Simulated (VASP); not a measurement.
# Mg (P6/mmm) in VASP: notebook

Mg is run at these levels: LDA; tasks: single point.

Everything below comes from runs of VASP 6.6.1. Logs are shortened: lines on timing, memory, paths and dates and some standing lists are left out, and cuts for length are marked.

**1. The cell of the first run**

It takes space group P6/mmm (No. 191, hexagonal). The conventional cell has a = 2.870 Å, b = 2.870 Å, c = 3.438 Å, α = 90.00°, β = 90.00°, γ = 120.00°. Within 3.8 Å of Mg (site symmetry 6/mmm) lie 8 Mg at 2.87 to 3.44 Å.

This isn't the form of Mg at room conditions, which is hcp.

**2. Single point, LDA**

The input, INCAR:

```
PREC     = Accurate       # precision mode
ENCUT    = 600            # plane-wave cutoff, eV
EDIFF    = 1E-6           # SCF threshold, eV
ISMEAR   = 0              # smearing method
SIGMA    = 0.15           # smearing width, eV
LREAL    = F              # projectors in reciprocal space
LASPH    = T              # aspherical terms in the spheres
NELM     = 120            # most SCF steps
ALGO     = Normal         # electronic algorithm
ISIF     = 2              # what is computed and relaxed
LWAVE    = F              # write WAVECAR
LCHARG   = T              # write CHGCAR
GGA      = CA             # functional
LELF     = T              # ELF
LVHAR    = T            
NBANDS   = 7              # bands
GGA_COMPAT= F
```

The input, KPOINTS:

```
Automatic mesh
0
Gamma
  21 21 18
```

The input, POSCAR:

```
Mg
1.0
    2.8704420112      0.0000000000      0.0000000000
   -1.4352210056      2.4858757017      0.0000000000
    0.0000000000      0.0000000000      3.4383622266
Mg
1
Direct
    0.0000000000      0.0000000000      0.0000000000
```

Potentials or basis: VASP PAW LDA potentials, release 64 (Mg).

Command:

```
$ cat potpaw_LDA.64/Mg/POTCAR > POTCAR
$ mpirun -np 1 vasp_std > vasp.out
```

OUTCAR:

```text
PREC = Accurate
   ENCUT = 600
   EDIFF = 1E-6
   ISMEAR = 0
   LREAL = F
   LASPH = T
   NELM = 120
   ISIF = 2
   GGA = CA

 ion  position               nearest neighbor table
   1  0.000  0.000  0.000-

  LATTYP: Found a hexagonal cell.
 ALAT       =     2.8704420112
 C/A-ratio  =     1.1978511369

  Lattice vectors:

 A1 = (   2.8704420112,   0.0000000000,   0.0000000000)
 A2 = (  -1.4352210056,   2.4858757017,   0.0000000000)
 A3 = (   0.0000000000,   0.0000000000,   3.4383622266)

Analysis of symmetry for initial positions (statically):
=====================================================================
 Subroutine PRICEL returns:
 Original cell was already a primitive cell.

 Routine SETGRP: Setting up the symmetry group for a
 hexagonal supercell.

 Subroutine GETGRP returns: Found 24 space group operations
 (whereof 24 operations were pure point group operations)
 out of a pool of 24 trial point group operations.

The static configuration has the point symmetry D_6h.

Analysis of symmetry for dynamics (positions and initial velocities):
=====================================================================
 Subroutine PRICEL returns:
 Original cell was already a primitive cell.

 Routine SETGRP: Setting up the symmetry group for a
 hexagonal supercell.

 Subroutine GETGRP returns: Found 24 space group operations
 (whereof 24 operations were pure point group operations)
 out of a pool of 24 trial point group operations.

The dynamic configuration has the point symmetry D_6h.

 Subroutine INISYM returns: Found 24 space group operations
 (whereof 24 operations are pure point group operations),
 and found     1 'primitive' translations

----------------------------------------------------------------------------------------

                                     Primitive cell

  volume of cell :      24.5346

  direct lattice vectors                    reciprocal lattice vectors
     2.870442011  0.000000000  0.000000000     0.348378402  0.201136364  0.000000000
    -1.435221006  2.485875702  0.000000000     0.000000000  0.402272728  0.000000000
     0.000000000  0.000000000  3.438362227     0.000000000  0.000000000  0.290836141

  length of vectors
     2.870442011  2.870442011  3.438362227     0.402272728  0.402272728  0.290836141

  position of ions in fractional coordinates (direct lattice)
     0.000000000  0.000000000  0.000000000
[... 70 lines left out ...]
   ISPIN  =      1    spin polarized calculation?
   LNONCOLLINEAR =      F non collinear calculations
   LSORBIT =      F    spin-orbit coupling
   LASPH  =      T    aspherical Exc in radial PAW
   ENCUT  =  600.0 eV  44.10 Ry    6.64 a.u.   5.73  5.73  6.87*2*pi/ulx,y,z
   NELM   =    120;   NELMIN=  2; NELMDL= -5     # of ELM steps
   EDIFF  = 0.1E-05   stopping-criterion for ELM
   LREAL  =      F    real-space projection
   EDIFFG = 0.1E-04   stopping-criterion for IOM
   NSW    =      0    number of steps for IOM
   IBRION =     -1    ionic relax: 0-MD 1-quasi-New 2-CG
   NFREE  =      0    steps in history (QN), initial steepest desc. (CG)
   ISIF   =      2    stress and relaxation
   ISYM   =      2    0-nonsym 1-usesym 2-fastsym
   POTIM  = 0.5000    time-step for ionic-motion
   TEBEG  =    0.0;   TEEND  =   0.0 temperature during run
   PSTRESS=    0.0 pullay stress
   NELECT =       2.0000    total number of electrons
   NUPDOWN=      -1.0000    fix difference up-down
   EMIN   =  10.00;   EMAX   =-10.00  energy-range for DOS
   EFERMI =   0.00;   METHOD = LEGACY
   ISMEAR =     0;   SIGMA  =   0.15  broadening in eV -4-tet -1-fermi 0-gaus
   EFERMI_NEDOS =   21; number of points for ismear=-14 and -15
   IALGO  =     38    algorithm
   IMIX   =      4    mixing-type and parameters
     AMIX     =   0.40;   BMIX     =  1.00
     AMIX_MAG =   1.60;   BMIX_MAG =  1.00
  volume/ion in A,a.u.               =      24.53       165.57
  Fermi-wavevector in a.u.,A,eV,Ry     =   0.709836  1.341396  6.855535  0.503868
  Thomas-Fermi vector in A             =   1.796524
   LORBIT       =      0    0 simple, 1 ext, 2 COOP (PROOUT), +10 PAW based schemes
   GGA     = CA    functional components
   LHFCALC =     F    Hartree Fock is set to
   AEXX    =    0.0000 exact exchange contribution
   IVDW    =     0    specifies the selected vdW correction
   LEPSILON=     F    determine dielectric tensor
   LRPA    =     F    only Hartree local field effects (RPA)
 non-spin polarized calculation
 Gauss-broadening in eV      SIGMA  =   0.15
  energy-cutoff  :      600.00
  volume of cell :       24.53
 maximum number of plane-waves:       832
 NGX is ok and might be reduce to    24

 number of electron       2.0000000 magnetization

 Free energy of the ion-electron system (eV)
  ---------------------------------------------------
  ext. energy  EPLUGINS =         0.00000000
  ---------------------------------------------------
  free energy    TOTEN  =        -1.47112107 eV

  energy without entropy =       -1.46604016  energy(sigma->0) =       -1.46858061

 E-fermi :   2.0322     XC(G=0):  -8.3761

 val. band max:        2.0241223179   @ k =   0.3333   0.2857   0.0556
 cond. band min:       2.0384211095   @ k =   0.0000   0.0000   0.2778
 fundamental gap:      0.0142987916
 Fermi energy:         2.0322117064

 k-point     1 :       0.0000    0.0000    0.0000
  band No.  band energies     occupation
      1      -4.5888      2.00000
      2       7.2963      0.00000
      3       7.8493      0.00000
      4      16.3968      0.00000
      5      16.3968      0.00000
      6      18.5735      0.00000
      7      18.5735      0.00000
[... 221 lines left out ...]
 k-point    24 :       0.1905    0.0952    0.0000
  band No.  band energies     occupation
      1      -3.0551      2.00000
      2       8.2505      0.00000
      3       8.6163      0.00000
      4       9.4488      0.00000
      5      12.3303      0.00000
      6      17.6400      0.00000
      7      19.6449      0.00000

 [... further k-points ...]
[... 5 lines left out ...]
  --------------------------------------------------------------------------------------
  -------------------------------------------------------------------------------------
  Total        0.9259681      0.9259681     -0.6963628      0.0000000     -0.0000000      0.0000000
  in kB       60.4681672     60.4681672    -45.4743330      0.0000000     -0.0000000      0.0000000
  external PRESSURE =      25.1540005 kB  Pullay stress =       0.0000000 kB

 VOLUME and BASIS-vectors are now :
 -----------------------------------------------------------------------------
  energy-cutoff  :      600.00
  volume of cell :       24.53
      direct lattice vectors                 reciprocal lattice vectors
     2.870442011  0.000000000  0.000000000     0.348378402  0.201136364  0.000000000
    -1.435221006  2.485875702  0.000000000     0.000000000  0.402272728  0.000000000
     0.000000000  0.000000000  3.438362227     0.000000000  0.000000000  0.290836141

 POSITION                                       TOTAL-FORCE (eV/Angst)
 -----------------------------------------------------------------------------------
      0.00000      0.00000      0.00000         0.000000      0.000000      0.000000
 -----------------------------------------------------------------------------------
    total drift:                                0.000000      0.000000      0.000000

  FREE ENERGIE OF THE ION-ELECTRON SYSTEM (eV)
  ---------------------------------------------------
  free  energy   TOTEN  =        -1.4711210693 eV

  energy  without entropy=       -1.4660401591  energy(sigma->0) =       -1.46858061
```

OSZICAR:

```text
N       E                     dE             d eps       ncg     rms          rms(c)
DAV:   1    -0.684585613117E+00   -0.68459E+00   -0.81700E+02  7049   0.216E+02
DAV:   2    -0.148280178237E+01   -0.79822E+00   -0.74721E+00  8897   0.117E+01
DAV:   3    -0.148601238916E+01   -0.32106E-02   -0.32093E-02  8897   0.863E-01
DAV:   4    -0.148601812348E+01   -0.57343E-05   -0.57340E-05  9436   0.281E-02
DAV:   5    -0.148601813115E+01   -0.76686E-08   -0.77357E-08  9030   0.706E-04    0.747E-01
DAV:   6    -0.147677400994E+01    0.92441E-02   -0.24440E-03  8120   0.117E-01    0.465E-01
DAV:   7    -0.147119481578E+01    0.55792E-02   -0.54986E-03  7966   0.188E-01    0.311E-02
DAV:   8    -0.147112111708E+01    0.73699E-04   -0.23052E-04  7826   0.564E-02    0.285E-03
DAV:   9    -0.147112106934E+01    0.47740E-07   -0.25694E-06  9212   0.842E-03
   1 F= -.14711211E+01 E0= -.14685806E+01  d E =-.508091E-02
```

Run time: 59 s. Hardware: 1 thread of Intel Xeon (Emerald Rapids), shared host; peak memory 0.22 GiB.

What came out:

* Free energy: -1.4711 eV
* Pressure: 2.5 GPa
* Band gap on the k mesh: zero (bands 1 and 2 overlap by 5.04 eV)

Stress tensor (GPa, compression positive):
```
 6.05  0.00  0.00
 0.00  6.05  0.00
 0.00  0.00 -4.55
```

Caveat: the stress differs along the axes, from -5 to 6 GPa.

**3. Single point, LDA**

The input, INCAR:

```
SYSTEM = Mg
ALGO = Normal ; EDIFF = 1E-6
ENCUT = 600 ; GGA = CA
GGA_COMPAT = .FALSE. ; ISIF = 2
ISMEAR = 0 ; LASPH = .TRUE.
LCHARG = .TRUE. ; LELF = .TRUE.
LREAL = .FALSE. ; LVHAR = .TRUE.
LWAVE = .FALSE. ; NBANDS = 7
NELM = 120 ; PREC = Accurate
SIGMA = 0.15
```

The input, KPOINTS:

```
k-points
0
G
  21 21 18
  0 0 0
```

The input, POSCAR:

```
Mg
1.0
    2.9549148093      0.0000000000      0.0000000000
   -1.4774574047      2.5590312909      0.0000000000
    0.0000000000      0.0000000000      3.2445857252
Mg
1
Direct
    0.0000000000      0.0000000000      0.0000000000
```

Potentials or basis: VASP PAW LDA potentials, release 64 (Mg).

Command:

```
$ cat potpaw_LDA.64/Mg/POTCAR > POTCAR
$ mpirun -np 1 vasp_std > vasp.out
```

OUTCAR:

```text
SYSTEM = Mg
   EDIFF = 1E-6
   ENCUT = 600
   GGA = CA
   ISIF = 2
   ISMEAR = 0
   LASPH = .TRUE.
   LREAL = .FALSE.
   NELM = 120
   PREC = Accurate

 ion  position               nearest neighbor table
   1  0.000  0.000  0.000-

  LATTYP: Found a hexagonal cell.
 ALAT       =     2.9549148093
 C/A-ratio  =     1.0980302089

  Lattice vectors:

 A1 = (   2.9549148093,   0.0000000000,   0.0000000000)
 A2 = (  -1.4774574047,   2.5590312909,   0.0000000000)
 A3 = (   0.0000000000,   0.0000000000,   3.2445857252)

Analysis of symmetry for initial positions (statically):
=====================================================================
 Subroutine PRICEL returns:
 Original cell was already a primitive cell.

 Routine SETGRP: Setting up the symmetry group for a
 hexagonal supercell.

 Subroutine GETGRP returns: Found 24 space group operations
 (whereof 24 operations were pure point group operations)
 out of a pool of 24 trial point group operations.

The static configuration has the point symmetry D_6h.

Analysis of symmetry for dynamics (positions and initial velocities):
=====================================================================
 Subroutine PRICEL returns:
 Original cell was already a primitive cell.

 Routine SETGRP: Setting up the symmetry group for a
 hexagonal supercell.

 Subroutine GETGRP returns: Found 24 space group operations
 (whereof 24 operations were pure point group operations)
 out of a pool of 24 trial point group operations.

The dynamic configuration has the point symmetry D_6h.

 Subroutine INISYM returns: Found 24 space group operations
 (whereof 24 operations are pure point group operations),
 and found     1 'primitive' translations

----------------------------------------------------------------------------------------

                                     Primitive cell

  volume of cell :      24.5346

[... 100 lines left out ...]
   EFERMI =   0.00;   METHOD = LEGACY
   ISMEAR =     0;   SIGMA  =   0.15  broadening in eV -4-tet -1-fermi 0-gaus
   EFERMI_NEDOS =   21; number of points for ismear=-14 and -15
   IALGO  =     38    algorithm
   IMIX   =      4    mixing-type and parameters
     AMIX     =   0.40;   BMIX     =  1.00
     AMIX_MAG =   1.60;   BMIX_MAG =  1.00
  volume/ion in A,a.u.               =      24.53       165.57
  Fermi-wavevector in a.u.,A,eV,Ry     =   0.709836  1.341396  6.855535  0.503868
  Thomas-Fermi vector in A             =   1.796524
   LORBIT       =      0    0 simple, 1 ext, 2 COOP (PROOUT), +10 PAW based schemes
   GGA     = CA    functional components
   LHFCALC =     F    Hartree Fock is set to
   AEXX    =    0.0000 exact exchange contribution
   IVDW    =     0    specifies the selected vdW correction
   LEPSILON=     F    determine dielectric tensor
   LRPA    =     F    only Hartree local field effects (RPA)
 non-spin polarized calculation
 Gauss-broadening in eV      SIGMA  =   0.15
  energy-cutoff  :      600.00
  volume of cell :       24.53
 maximum number of plane-waves:       836
 NGX is ok and might be reduce to    24

 number of electron       2.0000000 magnetization

 Free energy of the ion-electron system (eV)
  ---------------------------------------------------
  ext. energy  EPLUGINS =         0.00000000
  ---------------------------------------------------
  free energy    TOTEN  =        -1.54278698 eV

  energy without entropy =       -1.53753788  energy(sigma->0) =       -1.54016243

 E-fermi :   2.0628     XC(G=0):  -8.4147

 val. band max:        2.0541697972   @ k =   0.0952   0.0476   0.3333
 cond. band min:       2.0643981268   @ k =   0.4286   0.1429   0.1667
 fundamental gap:      0.0102283296
 Fermi energy:         2.0627689456

 k-point     1 :       0.0000    0.0000    0.0000
  band No.  band energies     occupation
      1      -4.5508      2.00000
      2       8.8402      0.00000
      3       8.9219      0.00000
      4      15.5546      0.00000
      5      15.5546      0.00000
      6      17.1048      0.00000
      7      17.1048      0.00000
[... 221 lines left out ...]
 k-point    24 :       0.1905    0.0952    0.0000
  band No.  band energies     occupation
      1      -3.1016      2.00000
      2       7.9591      0.00000
      3       9.4632      0.00000
      4      10.0716      0.00000
      5      12.1290      0.00000
      6      16.7423      0.00000
      7      20.1236      0.00000

 [... further k-points ...]
[... 5 lines left out ...]
  --------------------------------------------------------------------------------------
  -------------------------------------------------------------------------------------
  Total        0.3504103      0.3504103     -0.4975277     -0.0000000      0.0000000      0.0000000
  in kB       22.8827189     22.8827189    -32.4898771     -0.0000000      0.0000000      0.0000000
  external PRESSURE =       4.4251869 kB  Pullay stress =       0.0000000 kB

 VOLUME and BASIS-vectors are now :
 -----------------------------------------------------------------------------
  energy-cutoff  :      600.00
  volume of cell :       24.53
      direct lattice vectors                 reciprocal lattice vectors
     2.954914809  0.000000000  0.000000000     0.338419232  0.195386435  0.000000000
    -1.477457405  2.559031291  0.000000000     0.000000000  0.390772869  0.000000000
     0.000000000  0.000000000  3.244585725     0.000000000  0.000000000  0.308205757

 POSITION                                       TOTAL-FORCE (eV/Angst)
 -----------------------------------------------------------------------------------
      0.00000      0.00000      0.00000        -0.000000      0.000000      0.000000
 -----------------------------------------------------------------------------------
    total drift:                                0.000000      0.000000      0.000000

  FREE ENERGIE OF THE ION-ELECTRON SYSTEM (eV)
  ---------------------------------------------------
  free  energy   TOTEN  =        -1.5427869835 eV

  energy  without entropy=       -1.5375378811  energy(sigma->0) =       -1.54016243
```

stdout:

```text
POSCAR found type information on POSCAR Mg
 POSCAR found :  1 types and       1 ions
 scaLAPACK will be used
 LDA part: xc-table for (Slater(with rela. corr.)+CA(PZ))
 , standard interpolation
 POSCAR, INCAR and KPOINTS ok, starting setup
 FFT: planning ... GRIDC
 FFT: planning ... GRID_SOFT
 FFT: planning ... GRID
 WAVECAR not read
 entering main loop
```

Run time: 63 s. Hardware: 1 thread of Intel Xeon (Emerald Rapids), shared host; peak memory 0.22 GiB.

Results:

```yaml
Free_energy: -1.5428 eV
Pressure: 0.4 GPa
Band_gap_on_the_k_mesh: zero (bands 1 and 2 overlap by 5.16 eV)
```

Levels at points of the mesh, in eV from the Fermi level:
```
           k point  band 1  band 2  band 3  band 4  band 5
(0.00, 0.00, 0.00)   -6.61    6.78    6.86   13.49   13.49
(0.00, 0.00, 0.50)   -3.69   -2.46   15.00   15.00   17.42
```

Caveat: the stress differs along the axes, from -3 to 2 GPa.

**4. Single point, LDA**

The input, INCAR:

```
ALGO = Normal
EDIFF = 1E-6
ENCUT = 600
GGA_COMPAT = False
ISIF = 2
ISMEAR = 0
LASPH = True
LCHARG = False
LREAL = False
LWAVE = False
NBANDS = 7
NELM = 120
PREC = Accurate
SIGMA = 0.15
```

The input, KPOINTS:

```
k-points
0
Gamma
  21 21 18
```

The input, POSCAR:

```
Mg
1.0
    3.0010928119      0.0000000000      0.0000000000
   -1.5005464060      2.5990226142      0.0000000000
    0.0000000000      0.0000000000      3.1455046322
Mg
1
Direct
    0.0000000000      0.0000000000      0.0000000000
```

Command:

```
$ cat potpaw_LDA.64/Mg/POTCAR > POTCAR
$ mpirun -np 1 vasp_std > vasp.out
```

Wall time 45 s (1 thread of Intel Xeon (Emerald Rapids), shared host); peak memory 0.22 GiB.

The run converged. Its results:

- Free energy: -1.5630 eV
- Pressure: -0.3 GPa
- Band gap on the k mesh: zero (bands 1 and 2 overlap by 5.24 eV)

Stress tensor (GPa, compression positive):
```
 0.73  0.00  0.00
 0.00  0.73  0.00
 0.00  0.00 -2.33
```

Levels at points of the mesh, in eV from the Fermi level:
```tsv
k point	band 1	band 2	band 3	band 4
(0.00, 0.00, 0.00)	-6.62	7.42	7.66	13.02
(0.00, 0.00, 0.50)	-3.37	-2.39	14.81	14.81
```

[end of part 1 of 2]

The gap in the log of VASP goes by the Fermi energy; the results here count the filled bands.